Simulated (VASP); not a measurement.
# PbSO in VASP: settings compared

The runs below take PbSO through single point, with LDA, PBEsol, PBE.

Program: VASP 6.6.1. These are calculated values, not measurements. Logs are shortened: lines on timing, memory, paths and dates and some standing lists are left out, and cuts for length are marked.

## (1) The cell of the first run

The cell holds a slab with vacuum, 3 atoms: a = 3.553 Å, b = 3.553 Å, c = 29.366 Å, α = 90.00°, β = 90.00°, γ = 120.00°.

## (2) Single point, LDA

INCAR

```
PREC = Accurate ; ENCUT = 520
EDIFF = 1E-7 ; ISMEAR = -1
SIGMA = 0.02 ; LREAL = F
LASPH = T ; NELM = 100
ALGO = Normal ; ISIF = 2
LWAVE = F ; LCHARG = T
LDIPOL = T ; IDIPOL = 3
DIPOL = 0.5 0.5 0.306 ; LELF = T
LVHAR = T ; LVACPOTAV = T
NBANDS = 20
```

KPOINTS

```
Automatic mesh
0
Gamma
  12 12 1
```

POSCAR

```
PbSO
1.0
    3.5529565119      0.0000000000      0.0000000000
   -1.7764782559      3.0769505978      0.0000000000
    0.0000000000      0.0000000000     29.3658943288
Pb O S
1 1 1
Direct
    0.0000000000      0.0000000000      0.3136881027
    0.3333333333      0.6666666667      0.3459532757
    0.6666666667      0.3333333333      0.2597925642
```

Potentials or basis: VASP PAW LDA potentials, release 64 (Pb_d, O, S).

Launch:

```
$ cat potpaw_LDA.64/Pb_d/POTCAR potpaw_LDA.64/O/POTCAR potpaw_LDA.64/S/POTCAR > POTCAR
$ mpirun -np 1 vasp_std > vasp.out
```

OUTCAR:

```text
PREC = Accurate
   ENCUT = 520
   EDIFF = 1E-7
   ISMEAR = -1
   LREAL = F
   LASPH = T
   NELM = 100
   ISIF = 2

 ion  position               nearest neighbor table
   1  0.000  0.000  0.314-   2 2.26   2 2.26   2 2.26   3 2.59   3 2.59   3 2.59
   2  0.333  0.667  0.346-   1 2.26   1 2.26   1 2.26
   3  0.667  0.333  0.260-   1 2.59   1 2.59   1 2.59

  LATTYP: Found a hexagonal cell.
 ALAT       =     3.5529565119
 C/A-ratio  =     8.2651994840

  Lattice vectors:

 A1 = (   3.5529565119,   0.0000000000,   0.0000000000)
 A2 = (  -1.7764782559,   3.0769505978,   0.0000000000)
 A3 = (   0.0000000000,   0.0000000000,  29.3658943288)

Analysis of symmetry for initial positions (statically):
=====================================================================
 Subroutine PRICEL returns:
 Original cell was already a primitive cell.

 Routine SETGRP: Setting up the symmetry group for a
 hexagonal supercell.

 Subroutine GETGRP returns: Found  6 space group operations
 (whereof  6 operations were pure point group operations)
 out of a pool of 24 trial point group operations.

The static configuration has the point symmetry C_3v.

Analysis of symmetry for dynamics (positions and initial velocities):
=====================================================================
 Subroutine PRICEL returns:
 Original cell was already a primitive cell.

 Routine SETGRP: Setting up the symmetry group for a
 hexagonal supercell.

 Subroutine GETGRP returns: Found  6 space group operations
 (whereof  6 operations were pure point group operations)
 out of a pool of 24 trial point group operations.

The dynamic configuration has the point symmetry C_3v.

 Subroutine INISYM returns: Found  6 space group operations
 (whereof  6 operations are pure point group operations),
 and found     1 'primitive' translations

----------------------------------------------------------------------------------------

                                     Primitive cell

  volume of cell :     321.0359

  direct lattice vectors                    reciprocal lattice vectors
     3.552956512  0.000000000  0.000000000     0.281455739  0.162498547  0.000000000
    -1.776478256  3.076950598  0.000000000     0.000000000  0.324997093  0.000000000
     0.000000000  0.000000000 29.365894329     0.000000000  0.000000000  0.034053109

  length of vectors
     3.552956512  3.552956512 29.365894329     0.324997093  0.324997093  0.034053109

  position of ions in fractional coordinates (direct lattice)
     0.000000000  0.000000000  0.313688103
     0.333333333  0.666666667  0.345953276
     0.666666667  0.333333333  0.259792564

  ion indices of the primitive-cell ions
   primitive index   ion index
                 1           1
                 2           2
                 3           3

----------------------------------------------------------------------------------------

 KPOINTS: Automatic mesh

Automatic generation of k-mesh.
 Grid dimensions read from file:
 generate k-points for:   12   12    1

 Generating k-lattice:

  Cartesian coordinates                     Fractional coordinates (reciprocal lattice)
     0.023454645  0.013541546  0.000000000     0.083333333 -0.000000000  0.000000000
     0.000000000  0.027083091  0.000000000     0.000000000  0.083333333  0.000000000
     0.000000000  0.000000000  0.034053109     0.000000000  0.000000000  1.000000000

  Length of vectors
     0.027083091  0.027083091  0.034053109

  Shift w.r.t. Gamma in fractional coordinates (k-lattice)
     0.000000000  0.000000000  0.000000000

 Subroutine IBZKPT returns following result:
 ===========================================

 Found     19 irreducible k-points:

 Following reciprocal coordinates:
            Coordinates               Weight
  0.000000  0.000000  0.000000      1.000000
  0.083333 -0.000000  0.000000      6.000000
  0.166667 -0.000000  0.000000      6.000000
  0.250000 -0.000000  0.000000      6.000000
  0.333333 -0.000000  0.000000      6.000000
  0.416667  0.000000  0.000000      6.000000
[... 11 lines left out ...]
  0.333333  0.250000  0.000000     12.000000
  0.333333  0.333333  0.000000      2.000000
   k-points           NKPTS =     19   k-points in BZ     NKDIM =     19   number of bands    NBANDS=     20
   number of dos      NEDOS =    301   number of ions     NIONS =      3
   total plane-waves  NPLWV = 175616
   dimension x,y,z NGX =    28 NGY =   28 NGZ =  224
   dimension x,y,z NGXF=    56 NGYF=   56 NGZF=  448
   ions per type =               1   1   1
   NGX,Y,Z   is equivalent  to a cutoff of  13.10, 13.10, 12.68 a.u.
   NGXF,Y,Z  is equivalent  to a cutoff of  26.20, 26.20, 25.36 a.u.
 SYSTEM =  unknown system
   PREC   = accura    normal or accurate (medium, high low for compatibility)
   ISTART =      0    job   : 0-new  1-cont  2-samecut
   ICHARG =      2    charge: 1-file 2-atom 10-const
   ISPIN  =      1    spin polarized calculation?
[... 27 lines left out ...]
  Fermi-wavevector in a.u.,A,eV,Ry     =   0.708296  1.338485  6.825813  0.501683
  Thomas-Fermi vector in A             =   1.794574
   LORBIT       =      0    0 simple, 1 ext, 2 COOP (PROOUT), +10 PAW based schemes
   GGA     = CA    functional components
   LHFCALC =     F    Hartree Fock is set to
   AEXX    =    0.0000 exact exchange contribution
   IVDW    =     0    specifies the selected vdW correction
   LEPSILON=     F    determine dielectric tensor
   LRPA    =     F    only Hartree local field effects (RPA)
 non-spin polarized calculation
  energy-cutoff  :      520.00
  volume of cell :      321.04
 maximum number of plane-waves:      8749
 NGX is ok and might be reduce to    28
   NGX = 13   NGY = 13   NGZ =109

 dipolmoment           0.000000      0.000000     -0.008014 electrons x Angstroem

 number of electron      25.9999998 magnetization

 dipolmoment           0.000000      0.000000      0.018183 electrons x Angstroem

 Free energy of the ion-electron system (eV)
  ---------------------------------------------------
  ext. energy  EPLUGINS =         0.00000000
  ---------------------------------------------------
  free energy    TOTEN  =       -15.25437480 eV

  energy without entropy =      -15.25421901  energy(sigma->0) =      -15.25429691

 E-fermi :  -4.5364     XC(G=0):  -2.1631

 val. band max:       -4.6077142654   @ k =   0.0000   0.0000   0.0000
 cond. band min:      -4.4828110875   @ k =   0.0000   0.0000   0.0000
 fundamental gap:      0.1249031779
 Fermi energy:        -4.5363528268

 k-point     1 :       0.0000    0.0000    0.0000
  band No.  band energies     occupation
      1     -22.6114      2.00000
      2     -21.1324      2.00000
      3     -21.1324      2.00000
      4     -20.8955      2.00000
      5     -20.8955      2.00000
      6     -20.7792      2.00000
[... 12 lines left out ...]
     19       2.1989      0.00000
     20       2.1989      0.00000

 k-point     2 :       0.0833   -0.0000    0.0000
  band No.  band energies     occupation
      1     -22.6079      2.00000
      2     -21.1370      2.00000
      3     -21.1167      2.00000
      4     -20.9134      2.00000
      5     -20.8959      2.00000
      6     -20.7374      2.00000
[... 12 lines left out ...]
     19       2.2561      0.00000
     20       2.3610      0.00000

 k-point     3 :       0.1667   -0.0000    0.0000
  band No.  band energies     occupation
      1     -22.6138      2.00000
      2     -21.1197      2.00000
      3     -21.0770      2.00000
      4     -20.9434      2.00000
      5     -20.8933      2.00000
      6     -20.6406      2.00000
[... 12 lines left out ...]
     19       2.5713      0.00000
     20       2.7407      0.00000

 k-point     4 :       0.2500   -0.0000    0.0000
  band No.  band energies     occupation
      1     -22.6517      2.00000
      2     -21.0646      2.00000
      3     -21.0363      2.00000
      4     -20.9601      2.00000
      5     -20.8747      2.00000
      6     -20.4958      2.00000
[... 314 lines left out ...]
 k-point    18 :       0.3333    0.2500    0.0000
  band No.  band energies     occupation
      1     -22.7477      2.00000
      2     -21.2346      2.00000
      3     -20.9743      2.00000
      4     -20.8960      2.00000
      5     -20.8490      2.00000
      6     -19.6551      2.00000
[... 12 lines left out ...]
     19       4.8988      0.00000
     20       5.2928      0.00000

 k-point    19 :       0.3333    0.3333    0.0000
  band No.  band energies     occupation
      1     -22.7458      2.00000
      2     -21.2644      2.00000
      3     -20.9455      2.00000
      4     -20.8986      2.00000
      5     -20.8738      2.00000
      6     -19.5723      2.00000
[... 12 lines left out ...]
     19       5.0600      0.00000
     20       5.3240      0.00000

------------------------ aborting loop because EDIFF is reached ----------------------------------------

 vacuum level on the upper side and lower side of the slab       (xc-potential included)         0.020        -0.182

  FORCE on cell =-STRESS in cart. coord.  units (eV):
  Direction    XX          YY          ZZ          XY          YZ          ZX
  --------------------------------------------------------------------------------------
  -------------------------------------------------------------------------------------
  Total        0.0558793      0.0558793     -0.0289376      0.0000000      0.0000000     -0.0000000
  in kB        0.2788738      0.2788738     -0.1444176      0.0000000      0.0000000     -0.0000000
  external PRESSURE =       0.1377767 kB  Pullay stress =       0.0000000 kB

 VOLUME and BASIS-vectors are now :
 -----------------------------------------------------------------------------
  energy-cutoff  :      520.00
  volume of cell :      321.04
      direct lattice vectors                 reciprocal lattice vectors
     3.552956512  0.000000000  0.000000000     0.281455739  0.162498547  0.000000000
    -1.776478256  3.076950598  0.000000000     0.000000000  0.324997093  0.000000000
     0.000000000  0.000000000 29.365894329     0.000000000  0.000000000  0.034053109

 POSITION                                       TOTAL-FORCE (eV/Angst)
 -----------------------------------------------------------------------------------
      0.00000      0.00000      9.21173         0.000000     -0.000000     -0.043658
     -0.00000      2.05130     10.15923        -0.000000      0.000000      0.033677
      1.77648      1.02565      7.62904         0.000000     -0.000000      0.009981
 -----------------------------------------------------------------------------------
    total drift:                               -0.000000     -0.000000     -0.000120

  FREE ENERGIE OF THE ION-ELECTRON SYSTEM (eV)
  ---------------------------------------------------
  free  energy   TOTEN  =       -15.2543747969 eV

  energy  without entropy=      -15.2542190140  energy(sigma->0) =      -15.25429691

 vacuum level on the upper side and lower side of the slab         2.138         1.837
```

It took 4.7 min on 1 thread of AMD EPYC 7R43 (Zen 3), shared host; peak memory 0.38 GiB.

Results:

| Quantity | Value |
| --- | --- |
| Free energy | -15.2544 eV |
| Largest force | 0.044 eV/Å |
| Band gap on the k mesh | 0.12 eV |
| Ionisation potential of the upper face | 6.75 eV |

Forces in eV/Å, atoms in the order of the input:
```
Pb   0.000  0.000 -0.044
O    0.000  0.000  0.034
S    0.000  0.000  0.010
```

Caveat: spin-orbit coupling is left out, which moves the levels of the heavy elements.

## (3) Single point, PBEsol

This run uses another cell than the first one.

INCAR

```
PREC = Accurate ; ENCUT = 520
EDIFF = 1E-7 ; ISMEAR = -1
SIGMA = 0.02 ; LREAL = F
LASPH = T ; NELM = 80
ALGO = Normal ; ISIF = 2
LWAVE = F ; LCHARG = F
LDIPOL = T ; IDIPOL = 3
DIPOL = 0.5 0.5 0.306 ; GGA = PS
NBANDS = 20
```

KPOINTS

```
regular mesh
0
Gamma
  12 12 1
```

POSCAR

```
PbSO
1.0
    3.5840348815      0.0000000000      0.0000000000
   -1.7920174408      3.1038652554      0.0000000000
    0.0000000000      0.0000000000     29.3658943288
Pb O S
1 1 1
Direct
    0.0000000000      0.0000000000      0.3135421458
    0.3333333333      0.6666666667      0.3464489322
    0.6666666667      0.3333333333      0.2594428646
```

Potentials or basis: VASP PAW PBE potentials, release 64 (Pb_d, O, S).

Launch:

```
$ cat potpaw_PBE.64/Pb_d/POTCAR potpaw_PBE.64/O/POTCAR potpaw_PBE.64/S/POTCAR > POTCAR
$ mpirun -np 1 vasp_std > vasp.out
```

It took 6.3 min on 1 thread of AMD EPYC 7R43 (Zen 3), shared host; peak memory 0.44 GiB.

It converged, with:

* Free energy: -14.3206 eV
* Largest force: 0.034 eV/Å
* Band gap on the k mesh: 0.18 eV

Forces in eV/Å, atoms in the order of the input:
```
Pb   0.000  0.000 -0.034
O    0.000  0.000  0.026
S    0.000  0.000  0.008
```

Levels at points of the mesh, in eV from the valence-band top:
| k point | band 10 | band 11 | band 12 | band 13 | band 14 | band 15 | band 16 | band 17 |
| --- | --- | --- | --- | --- | --- | --- | --- | --- |
| (0.00, 0.00, 0.00) | -2.22 | -1.39 | 0.00 | 0.00 | 0.18 | 4.12 | 6.05 | 6.35 |
| (0.50, 0.00, 0.00) | -3.30 | -2.20 | -0.92 | -0.50 | 0.87 | 4.73 | 6.44 | 7.56 |

Caveat: the PAW data sets were made with another functional, which shifts forces and pressure a little; spin-orbit coupling is left out, which moves the levels of the heavy elements.

## (4) Single point, PBE

This run uses another cell than the first one.

INCAR

```
ALGO     = Normal         # electronic algorithm
DIPOL    = 0.5 0.5 0.306
EDIFF    = 1E-6           # SCF threshold, eV
ENCUT    = 520            # plane-wave cutoff, eV
GGA      = PE             # functional
IDIPOL   = 3            
ISIF     = 2              # what is computed and relaxed
ISMEAR   = -1             # smearing method
LASPH    = True           # aspherical terms in the spheres
LCHARG   = False          # write CHGCAR
LDIPOL   = True         
LREAL    = False          # projectors in reciprocal space
LWAVE    = False          # write WAVECAR
NBANDS   = 20             # bands
NELM     = 100            # most SCF steps
PREC     = Accurate       # precision mode
SIGMA    = 0.02           # smearing width, eV
```

KPOINTS

```
k-points
0
Gamma
  12 12 1
```

POSCAR

```
PbSO
1.0
    3.6008601086      0.0000000000      0.0000000000
   -1.8004300543      3.1184363295      0.0000000000
    0.0000000000      0.0000000000     29.3658943288
Pb O S
1 1 1
Direct
    0.0000000000      0.0000000000      0.3136998290
    0.3333333333      0.6666666667      0.3459465917
    0.6666666667      0.3333333333      0.2597875219
```

Launch:

```
$ cat potpaw_PBE.64/Pb_d/POTCAR potpaw_PBE.64/O/POTCAR potpaw_PBE.64/S/POTCAR > POTCAR
$ mpirun -np 1 vasp_std > vasp.out
```

It took 5 min on 1 thread of AMD EPYC 7R43 (Zen 3), shared host; peak memory 0.43 GiB.

It converged, with:

- Free energy: -13.2960 eV
- Largest force: 0.347 eV/Å
- Band gap on the k mesh: 0.23 eV

Forces on the atoms (eV/Å):
```
Pb   0.000  0.000 -0.054
O    0.000  0.000  0.347
S    0.000  0.000 -0.294
```

Levels at points of the mesh, in eV from the valence-band top:
```tsv
k point	band 9	band 10	band 11	band 12	band 13	band 14	band 15	band 16	band 17	band 18
(0.00, 0.00, 0.00)	-2.16	-2.16	-1.33	0.00	0.00	0.23	4.23	6.04	6.24	6.52
(0.50, 0.00, 0.00)	-4.39	-3.23	-2.09	-0.87	-0.47	0.96	4.87	6.53	7.71	8.01
```

Caveat: spin-orbit coupling is left out, which moves the levels of the heavy elements.

## (5) Single point, LDA

This run uses another cell than the first one.

INCAR

```
PREC = Accurate ; ENCUT = 520
EDIFF = 1E-7 ; ISMEAR = 0
SIGMA = 0.01 ; LREAL = False
LASPH = True ; NELM = 80
ALGO = Normal ; ISIF = 2
LWAVE = False ; LCHARG = True
LDIPOL = True ; IDIPOL = 3
DIPOL = 0.5 0.5 0.306 ; GGA = CA
LELF = True ; LVHAR = True
LVACPOTAV = True ; NBANDS = 20
```

KPOINTS

```
regular mesh
0
Gamma
  12 12 1
```

POSCAR is that of step 4.

Potentials or basis: VASP PAW LDA potentials, release 64 (Pb_d, O, S).

Launch:

```
$ cat potpaw_LDA.64/Pb_d/POTCAR potpaw_LDA.64/O/POTCAR potpaw_LDA.64/S/POTCAR > POTCAR
$ mpirun -np 1 vasp_std > vasp.out
```

It took 4.7 min on 1 thread of AMD EPYC 7R43 (Zen 3), shared host; peak memory 0.38 GiB.

The run converged. Its results:

| Quantity | Value |
| --- | --- |
| Free energy | -15.2408 eV |
| Largest force | 0.217 eV/Å |
| Band gap on the k mesh | 0.15 eV |
| Ionisation potential of the upper face | 6.88 eV |

Forces on the atoms (eV/Å):
```
Pb   0.000  0.000 -0.044
O    0.000  0.000 -0.172
S    0.000  0.000  0.217
```

Levels at points of the mesh, in eV from the valence-band top:
```
           k point  band 10  band 11  band 12  band 13  band 14  band 15  band 16  band 17
(0.00, 0.00, 0.00)    -2.23    -1.37     0.00     0.00     0.15     4.03     6.19     6.54
(0.50, 0.00, 0.00)    -3.32    -2.12    -0.88    -0.48     0.86     4.68     6.37     7.54
```

Caveat: spin-orbit coupling is left out, which moves the levels of the heavy elements.

## (6) Single point, PBE

This run uses another cell than the first one.

INCAR

```
ALGO = Normal
DIPOL = 0.5 0.5 0.306
EDIFF = 1E-6
ENCUT = 520
GGA = PE
IDIPOL = 3
ISIF = 2
ISMEAR = -1
LASPH = T
LCHARG = F
LDIPOL = T
LREAL = F
LWAVE = F
NBANDS = 20
NELM = 80
PREC = Accurate
SIGMA = 0.02
```

KPOINTS

```
k-points
0
Gamma
  12 12 1
```

POSCAR

```
PbSO
1.0
    3.6408076574      0.0000000000      0.0000000000
   -1.8204038287      3.1530319216      0.0000000000
    0.0000000000      0.0000000000     29.3658943288
Pb O S
1 1 1
Direct
    0.0000000000      0.0000000000      0.3136062325
    0.3333333333      0.6666666667      0.3466698470
    0.6666666667      0.3333333333      0.2591578631
```

Potentials or basis: VASP PAW PBE potentials, release 64 (Pb_d, O, S).

Launch:

```
$ cat potpaw_PBE.64/Pb_d/POTCAR potpaw_PBE.64/O/POTCAR potpaw_PBE.64/S/POTCAR > POTCAR
$ mpirun -np 1 vasp_std > vasp.out
```

Run time: 4.9 min. Hardware: 1 thread of AMD EPYC 7R43 (Zen 3), shared host; peak memory 0.46 GiB.

Results (log left out):

- Free energy: -13.3175 eV
- Largest force: 0.034 eV/Å
- Band gap on the k mesh: 0.21 eV

Forces in eV/Å, atoms in the order of the input:
```
Pb   0.000  0.000 -0.034
O    0.000  0.000  0.026
S    0.000  0.000  0.009
```

Levels at points of the mesh, in eV from the valence-band top:
| k point | band 10 | band 11 | band 12 | band 13 | band 14 | band 15 | band 16 | band 17 |
| --- | --- | --- | --- | --- | --- | --- | --- | --- |
| (0.00, 0.00, 0.00) | -2.00 | -1.18 | 0.00 | 0.00 | 0.21 | 4.15 | 6.10 | 6.38 |
| (0.50, 0.00, 0.00) | -3.02 | -1.96 | -0.79 | -0.44 | 0.89 | 4.83 | 6.47 | 7.74 |

Caveat: spin-orbit coupling is left out, which moves the levels of the heavy elements.

## (7) Summary

| level | potentials or basis | cell | smearing | gap on the mesh (eV) | largest force (eV/Å) |
| --- | --- | --- | --- | --- | --- |
| LDA | VASP PAW LDA potentials, release 64 (Pb_d, O, S) | a = 3.553, b = 3.553, c = 29.366 Å, angles 90.0, 90.0, 120.0°, 3 atoms, atomic positions A | fermi-dirac 0.02 eV | 0.12 | 0.04 |
| PBEsol | VASP PAW PBE potentials, release 64 (Pb_d, O, S) | a = 3.584, b = 3.584, c = 29.366 Å, angles 90.0, 90.0, 120.0°, 3 atoms, atomic positions B | fermi-dirac 0.02 eV | 0.18 | 0.03 |
| PBE | VASP PAW PBE potentials, release 64 (Pb_d, O, S) | a = 3.601, b = 3.601, c = 29.366 Å, angles 90.0, 90.0, 120.0°, 3 atoms, atomic positions A | fermi-dirac 0.02 eV | 0.23 | 0.35 |
| LDA | VASP PAW LDA potentials, release 64 (Pb_d, O, S) | a = 3.601, b = 3.601, c = 29.366 Å, angles 90.0, 90.0, 120.0°, 3 atoms, atomic positions A | gaussian 0.01 eV | 0.15 | 0.22 |
| PBE | VASP PAW PBE potentials, release 64 (Pb_d, O, S) | a = 3.641, b = 3.641, c = 29.366 Å, angles 90.0, 90.0, 120.0°, 3 atoms, atomic positions C | fermi-dirac 0.02 eV | 0.21 | 0.03 |

Alike in all rows: task single point; no spin polarisation; k mesh 12 × 12 × 1; cutoff (eV) 520.

Caveats: spin-orbit coupling is left out, which moves the levels of the heavy elements; the PAW data sets were made with another functional, which shifts forces and pressure a little (at least some runs).

Total energies depend on the potentials used, so only differences within one code and one set of settings carry meaning.
